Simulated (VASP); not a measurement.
# K2NaLaN2 (P6/mmm) in VASP: single point with PBE

Aim: the single point of K2NaLaN2 with PBE.

Program: VASP 6.6.1. These are calculated values, not measurements. Logs are shortened: lines on timing, memory, paths and dates and some standing lists are left out, and cuts for length are marked.

### 1 The cell of the first run

The structure is hexagonal, space group P6/mmm (No. 191). Conventional cell: a = 5.962 Å, b = 5.962 Å, c = 5.635 Å, α = 90.00°, β = 90.00°, γ = 120.00°. K (site symmetry -6m2) has 2 N at 2.82 Å and 3 K at 3.44 Å and 3 La at 3.44 Å within 3.7 Å. Within 3.7 Å of Na (site symmetry 6/mmm) lie 2 La at 2.82 Å and 6 N at 3.44 Å. La (site symmetry 6/mmm) has 2 Na at 2.82 Å and 6 K at 3.44 Å within 3.7 Å. Within 3.7 Å of N (site symmetry -6m2) lie 2 K at 2.82 Å and 3 N at 3.44 Å and 3 Na at 3.44 Å.

The cell was generated, and may not be a known phase.

### 2 Single point, PBE

Contents of INCAR:

```
SYSTEM = K2NaLaN2
ALGO     = Normal         ! electronic algorithm
EDIFF    = 1E-6           ! SCF threshold, eV
ENCUT    = 600            ! plane-wave cutoff, eV
GGA      = PE             ! functional
GGA_COMPAT= .FALSE.      
ISIF     = 2              ! what is computed and relaxed
ISMEAR   = 0              ! smearing method
LASPH    = .TRUE.         ! aspherical terms in the spheres
LCHARG   = .FALSE.        ! write CHGCAR
LMAXMIX  = 6              ! l up to which the mixer works
LREAL    = .FALSE.        ! projectors in reciprocal space
LWAVE    = .FALSE.        ! write WAVECAR
NBANDS   = 32             ! bands
NELM     = 200            ! most SCF steps
PREC     = Accurate       ! precision mode
SIGMA    = 0.15           ! smearing width, eV
```

Contents of KPOINTS:

```
k-points
0
G
  3 3 2
  0 0 0
```

Contents of POSCAR:

```
K2NaLaN2
1.0
    5.9616312408      0.0000000000      0.0000000000
   -2.9808156204      5.1629241025      0.0000000000
    0.0000000000      0.0000000000      5.6352757619
K Na La N
2 1 1 2
Direct
    0.3333333333      0.6666666667      0.5000000000
    0.6666666667      0.3333333333      0.5000000000
    0.0000000000      0.0000000000      0.0000000000
    0.0000000000      0.0000000000      0.5000000000
    0.3333333333      0.6666666667      0.0000000000
    0.6666666667      0.3333333333      0.0000000000
```

Potentials or basis: VASP PAW PBE potentials, release 64 (K_sv, Na_pv, La, N).

Run with:

```bash
$ cat potpaw_PBE.64/K_sv/POTCAR potpaw_PBE.64/Na_pv/POTCAR potpaw_PBE.64/La/POTCAR potpaw_PBE.64/N/POTCAR > POTCAR
$ mpirun -np 1 vasp_std > vasp.out
```

OUTCAR:

```text
SYSTEM = K2NaLaN2
   EDIFF = 1E-6
   ENCUT = 600
   GGA = PE
   ISIF = 2
   ISMEAR = 0
   LASPH = .TRUE.
   LREAL = .FALSE.
   NELM = 200
   PREC = Accurate

 ion  position               nearest neighbor table
   1  0.333  0.667  0.500-   2 3.44   2 3.44   4 3.44   4 3.44   4 3.44   2 3.44
   2  0.667  0.333  0.500-   1 3.44   1 3.44   4 3.44   4 3.44   4 3.44   1 3.44
   3  0.000  0.000  0.000-   4 2.82   4 2.82
   4  0.000  0.000  0.500-   3 2.82   3 2.82   1 3.44   2 3.44   1 3.44   2 3.44   2 3.44   1 3.44

   5  0.333  0.667  0.000-
   6  0.667  0.333  0.000-

  LATTYP: Found a hexagonal cell.
 ALAT       =     5.9616312408
 C/A-ratio  =     0.9452573523

  Lattice vectors:

 A1 = (   5.9616312408,   0.0000000000,   0.0000000000)
 A2 = (  -2.9808156204,   5.1629241025,   0.0000000000)
 A3 = (   0.0000000000,   0.0000000000,   5.6352757619)

Analysis of symmetry for initial positions (statically):
=====================================================================
 Subroutine PRICEL returns:
 Original cell was already a primitive cell.

 Routine SETGRP: Setting up the symmetry group for a
 hexagonal supercell.

 Subroutine GETGRP returns: Found 24 space group operations
 (whereof 24 operations were pure point group operations)
 out of a pool of 24 trial point group operations.

The static configuration has the point symmetry D_6h.

Analysis of symmetry for dynamics (positions and initial velocities):
=====================================================================
 Subroutine PRICEL returns:
 Original cell was already a primitive cell.

 Routine SETGRP: Setting up the symmetry group for a
 hexagonal supercell.

 Subroutine GETGRP returns: Found 24 space group operations
 (whereof 24 operations were pure point group operations)
 out of a pool of 24 trial point group operations.

The dynamic configuration has the point symmetry D_6h.

 Subroutine INISYM returns: Found 24 space group operations
 (whereof 24 operations are pure point group operations),
 and found     1 'primitive' translations

----------------------------------------------------------------------------------------

                                     Primitive cell

  volume of cell :     173.4507

  direct lattice vectors                    reciprocal lattice vectors
     5.961631241  0.000000000  0.000000000     0.167739325  0.096844344  0.000000000
    -2.980815620  5.162924102  0.000000000     0.000000000  0.193688689  0.000000000
     0.000000000  0.000000000  5.635275762     0.000000000  0.000000000  0.177453605

  length of vectors
     5.961631241  5.961631241  5.635275762     0.193688689  0.193688689  0.177453605

  position of ions in fractional coordinates (direct lattice)
     0.333333333  0.666666667  0.500000000
     0.666666667  0.333333333  0.500000000
     0.000000000  0.000000000  0.000000000
     0.000000000  0.000000000  0.500000000
     0.333333333  0.666666667  0.000000000
     0.666666667  0.333333333  0.000000000

  ion indices of the primitive-cell ions
   primitive index   ion index
                 1           1
                 2           2
                 3           3
                 4           4
                 5           5
                 6           6

----------------------------------------------------------------------------------------

 KPOINTS: k-points

Automatic generation of k-mesh.
 Grid dimensions read from file:
 generate k-points for:    3    3    2

 Generating k-lattice:

  Cartesian coordinates                     Fractional coordinates (reciprocal lattice)
     0.055913108  0.032281448  0.000000000     0.333333333  0.000000000  0.000000000
     0.000000000  0.064562896  0.000000000     0.000000000  0.333333333  0.000000000
     0.000000000  0.000000000  0.088726803     0.000000000  0.000000000  0.500000000

  Length of vectors
     0.064562896  0.064562896  0.088726803

  Shift w.r.t. Gamma in fractional coordinates (k-lattice)
     0.000000000  0.000000000  0.000000000

 Subroutine IBZKPT returns following result:
 ===========================================

 Found      6 irreducible k-points:

 Following reciprocal coordinates:
            Coordinates               Weight
  0.000000  0.000000  0.000000      1.000000
  0.333333  0.000000  0.000000      6.000000
  0.333333  0.333333  0.000000      2.000000
  0.000000  0.000000  0.500000      1.000000
  0.333333  0.000000  0.500000      6.000000
  0.333333  0.333333  0.500000      2.000000
   k-points           NKPTS =      6   k-points in BZ     NKDIM =      6   number of bands    NBANDS=     32
   number of dos      NEDOS =    301   number of ions     NIONS =      6
   total plane-waves  NPLWV = 110592
   dimension x,y,z NGX =    48 NGY =   48 NGZ =   48
   dimension x,y,z NGXF=    96 NGYF=   96 NGZF=   96
   ions per type =               2   1   1   2
   NGX,Y,Z   is equivalent  to a cutoff of  13.39, 13.39, 14.16 a.u.
   NGXF,Y,Z  is equivalent  to a cutoff of  26.77, 26.77, 28.32 a.u.
 SYSTEM =  K2NaLaN2
   PREC   = accura    normal or accurate (medium, high low for compatibility)
   ISTART =      0    job   : 0-new  1-cont  2-samecut
   ICHARG =      2    charge: 1-file 2-atom 10-const
   ISPIN  =      1    spin polarized calculation?
   LNONCOLLINEAR =      F non collinear calculations
   LSORBIT =      F    spin-orbit coupling
   LASPH  =      T    aspherical Exc in radial PAW
   ENCUT  =  600.0 eV  44.10 Ry    6.64 a.u.  11.91 11.91 11.26*2*pi/ulx,y,z
   NELM   =    200;   NELMIN=  2; NELMDL= -5     # of ELM steps
   EDIFF  = 0.1E-05   stopping-criterion for ELM
   LREAL  =      F    real-space projection
   EDIFFG = 0.1E-04   stopping-criterion for IOM
   NSW    =      0    number of steps for IOM
   IBRION =     -1    ionic relax: 0-MD 1-quasi-New 2-CG
   NFREE  =      0    steps in history (QN), initial steepest desc. (CG)
   ISIF   =      2    stress and relaxation
   ISYM   =      2    0-nonsym 1-usesym 2-fastsym
   POTIM  = 0.5000    time-step for ionic-motion
   TEBEG  =    0.0;   TEEND  =   0.0 temperature during run
   PSTRESS=    0.0 pullay stress
   NELECT =      46.0000    total number of electrons
   NUPDOWN=      -1.0000    fix difference up-down
   EMIN   =  10.00;   EMAX   =-10.00  energy-range for DOS
   EFERMI =   0.00;   METHOD = LEGACY
   ISMEAR =     0;   SIGMA  =   0.15  broadening in eV -4-tet -1-fermi 0-gaus
   EFERMI_NEDOS =   21; number of points for ismear=-14 and -15
   IALGO  =     38    algorithm
   IMIX   =      4    mixing-type and parameters
     AMIX     =   0.40;   BMIX     =  1.00
     AMIX_MAG =   1.60;   BMIX_MAG =  1.00
  volume/ion in A,a.u.               =      28.91       195.08
  Fermi-wavevector in a.u.,A,eV,Ry     =   1.051805  1.987624 15.052054  1.106295
  Thomas-Fermi vector in A             =   2.186863
   LORBIT       =      0    0 simple, 1 ext, 2 COOP (PROOUT), +10 PAW based schemes
   GGA     = PE    functional components
   LHFCALC =     F    Hartree Fock is set to
   AEXX    =    0.0000 exact exchange contribution
   IVDW    =     0    specifies the selected vdW correction
   LEPSILON=     F    determine dielectric tensor
   LRPA    =     F    only Hartree local field effects (RPA)
 non-spin polarized calculation
 Gauss-broadening in eV      SIGMA  =   0.15
  energy-cutoff  :      600.00
  volume of cell :      173.45
 maximum number of plane-waves:      5825
 NGX is ok and might be reduce to    48

 number of electron      46.0000004 magnetization

 Free energy of the ion-electron system (eV)
  ---------------------------------------------------
  ext. energy  EPLUGINS =         0.00000000
  ---------------------------------------------------
  free energy    TOTEN  =       -12.00515526 eV

  energy without entropy =      -11.87202224  energy(sigma->0) =      -11.93858875

 E-fermi :   1.9181     XC(G=0):  -8.0081

 val. band max:        1.8357871097   @ k =   0.0000   0.0000   0.0000
 cond. band min:       1.9257825424   @ k =   0.0000   0.0000   0.0000
 fundamental gap:      0.0899954328
 Fermi energy:         1.9181369958

 k-point     1 :       0.0000    0.0000    0.0000
  band No.  band energies     occupation
      1     -32.4572      2.00000
      2     -29.0391      2.00000
      3     -28.9456      2.00000
      4     -23.5521      2.00000
      5     -23.1785      2.00000
      6     -23.1785      2.00000
[... 24 lines left out ...]
     31       2.4003      0.00001
     32       2.4003      0.00001

 k-point     2 :       0.3333    0.0000    0.0000
  band No.  band energies     occupation
      1     -32.4556      2.00000
      2     -29.0224      2.00000
      3     -28.9665      2.00000
      4     -23.5520      2.00000
      5     -23.1785      2.00000
      6     -23.1785      2.00000
[... 24 lines left out ...]
     31       2.3841      0.00001
     32       2.4051      0.00000

 k-point     3 :       0.3333    0.3333    0.0000
  band No.  band energies     occupation
      1     -32.4549      2.00000
      2     -28.9955      2.00000
      3     -28.9955      2.00000
      4     -23.5520      2.00000
      5     -23.1785      2.00000
      6     -23.1785      2.00000
[... 24 lines left out ...]
     31       2.4020      0.00001
     32       2.4020      0.00001

 k-point     4 :       0.0000    0.0000    0.5000
  band No.  band energies     occupation
      1     -32.4614      2.00000
      2     -29.0388      2.00000
      3     -28.9453      2.00000
      4     -23.5120      2.00000
      5     -23.1781      2.00000
      6     -23.1781      2.00000
[... 24 lines left out ...]
     31       2.4955      0.00000
     32       2.5406      0.00000

 k-point     5 :       0.3333    0.0000    0.5000
  band No.  band energies     occupation
      1     -32.4599      2.00000
      2     -29.0221      2.00000
      3     -28.9662      2.00000
      4     -23.5120      2.00000
      5     -23.1781      2.00000
      6     -23.1781      2.00000
[... 24 lines left out ...]
     31       2.3999      0.00001
     32       2.4514      0.00000

 k-point     6 :       0.3333    0.3333    0.5000
  band No.  band energies     occupation
      1     -32.4592      2.00000
      2     -28.9952      2.00000
      3     -28.9952      2.00000
      4     -23.5120      2.00000
      5     -23.1781      2.00000
      6     -23.1781      2.00000
[... 24 lines left out ...]
     31       2.4010      0.00001
     32       2.4010      0.00001

------------------------ aborting loop because EDIFF is reached ----------------------------------------

  FORCE on cell =-STRESS in cart. coord.  units (eV):
  Direction    XX          YY          ZZ          XY          YZ          ZX
  --------------------------------------------------------------------------------------
  -------------------------------------------------------------------------------------
  Total        0.4586888      0.4586888     -0.1186372      0.0000000      0.0000000      0.0000000
  in kB        4.2369433      4.2369433     -1.0958607      0.0000000      0.0000000      0.0000000
  external PRESSURE =       2.4593420 kB  Pullay stress =       0.0000000 kB

 VOLUME and BASIS-vectors are now :
 -----------------------------------------------------------------------------
  energy-cutoff  :      600.00
  volume of cell :      173.45
      direct lattice vectors                 reciprocal lattice vectors
     5.961631241  0.000000000  0.000000000     0.167739325  0.096844344  0.000000000
    -2.980815620  5.162924102  0.000000000     0.000000000  0.193688689  0.000000000
     0.000000000  0.000000000  5.635275762     0.000000000  0.000000000  0.177453605

 POSITION                                       TOTAL-FORCE (eV/Angst)
 -----------------------------------------------------------------------------------
     -0.00000      3.44195      2.81764         0.000000      0.000000      0.000000
      2.98082      1.72097      2.81764        -0.000000     -0.000000     -0.000000
      0.00000      0.00000      0.00000         0.000000      0.000000     -0.000000
      0.00000      0.00000      2.81764         0.000000      0.000000     -0.000000
     -0.00000      3.44195      0.00000        -0.000000      0.000000     -0.000000
      2.98082      1.72097      0.00000         0.000000     -0.000000     -0.000000
 -----------------------------------------------------------------------------------
    total drift:                               -0.000000      0.000000      0.000000

  FREE ENERGIE OF THE ION-ELECTRON SYSTEM (eV)
  ---------------------------------------------------
  free  energy   TOTEN  =       -12.0051552636 eV

  energy  without entropy=      -11.8720222421  energy(sigma->0) =      -11.93858875
```

Wall time 4 min (1 thread of Intel Xeon 8481C, shared host); peak memory 0.36 GiB.

What came out:

- Free energy: -12.0052 eV
- Pressure: 0.2 GPa
- Band gap on the k mesh: zero (bands 23 and 24 overlap by 0.32 eV)

Levels at points of the mesh, in eV from the Fermi level:
```csv
k point,band 19,band 20,band 21,band 22,band 23,band 24,band 25,band 26,band 27,band 28
"(0.00, 0.00, 0.00)",-0.91,-0.91,-0.63,-0.40,-0.08,-0.08,0.01,0.44,0.45,0.45
"(0.00, 0.00, 0.50)",-0.93,-0.93,-0.54,-0.54,-0.48,-0.18,0.42,0.45,0.45,0.45
```

Caveat: the k points lie up to 0.56 Å⁻¹ apart; semilocal functionals underestimate gaps, and a narrow one can read as zero; spin-orbit coupling is left out, which moves the levels of the heavy elements.

The gap in the log of VASP goes by the Fermi energy; the results here count the filled bands.